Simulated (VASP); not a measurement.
Set up this calculation in VASP 6.6.1, as the native input.

| Property | Result |
| --- | --- |
| Task | single point |
| Functional | PBE-based screened hybrid with 5 % exact exchange |
| Potentials or basis | VASP PAW PBE potentials, release 64 (Sn_d, Se) |
| Cutoff | 400 eV |
| k mesh | 6 × 6 × 2 |
| Occupations | gaussian, width 0.02 eV |
| Spin | no spin polarisation |
| Dipole correction | no |
| Grid for exact exchange (PRECFOCK) | Normal |
| Share of exact exchange | 0.05 |
| Further INCAR settings | ALGO = Normal; EDIFF = 1e-06; NBANDS = 20 |
| Screening parameter | 0.20787 1/Å |

SnSe2:

```
CELL_PARAMETERS angstrom
3.81100 0.00000 0.00000
-1.90550 3.30042 0.00000
0.00000 0.00000 6.13600
ATOMIC_POSITIONS crystal
Sn 0.00000 0.00000 0.00000
Se 0.33333 0.66667 0.24900
Se 0.66667 0.33333 0.75100
```

The input as run:

POSCAR

```
SnSe2
1.0
    3.8110000000      0.0000000000      0.0000000000
   -1.9055000000      3.3004228138      0.0000000000
    0.0000000000      0.0000000000      6.1360000000
Sn Se
1 2
Direct
    0.0000000000      0.0000000000      0.0000000000
    0.3333330000      0.6666670000      0.2490000000
    0.6666670000      0.3333330000      0.7510000000
```

INCAR.step1

```
PREC = Accurate
ENCUT = 400
EDIFF = 1E-5
ISMEAR = 0
SIGMA = 0.02
LREAL = False
LASPH = True
NELM = 120
ALGO = Normal
ISIF = 2
LWAVE = True
LCHARG = False
GGA = PE
NBANDS = 20
GGA_COMPAT = False
```

INCAR.step2

```
PREC = Accurate
ENCUT = 400
EDIFF = 1E-6
ISMEAR = 0
SIGMA = 0.02
LREAL = False
LASPH = True
NELM = 120
ALGO = Normal
ISIF = 2
LWAVE = False
LCHARG = False
GGA = PE
LHFCALC = True
AEXX = 0.05
HFSCREEN = 0.20786987370883472
PRECFOCK = Normal
ISTART = 1
NBANDS = 20
GGA_COMPAT = False
```

KPOINTS

```
regular mesh
0
Gamma
  6 6 2
```

Potentials or basis: VASP PAW PBE potentials, release 64 (Sn_d, Se).

Run with:

```sh
$ cat potpaw_PBE.64/Sn_d/POTCAR potpaw_PBE.64/Se/POTCAR > POTCAR
$ cp INCAR.step1 INCAR
$ mpirun -np 1 vasp_std > vasp.out
$ cp INCAR.step2 INCAR
$ mpirun -np 1 vasp_std > vasp.out
```

It gave:

| Quantity | Value |
| --- | --- |
| Pressure | 5.0 GPa |
| Largest force | 0.706 eV/Å |
| Band gap on the k mesh | 1.01 eV (least direct gap 1.25 eV) |

Caveat: the k points lie up to 0.51 Å⁻¹ apart; the PAW data sets were made with another functional, which shifts forces and pressure a little; spin-orbit coupling is left out, which moves the levels of the heavy elements.

Wall time 23 min on 1 thread of Intel Xeon 8259CL (shared host), peak memory 0.29 GiB.
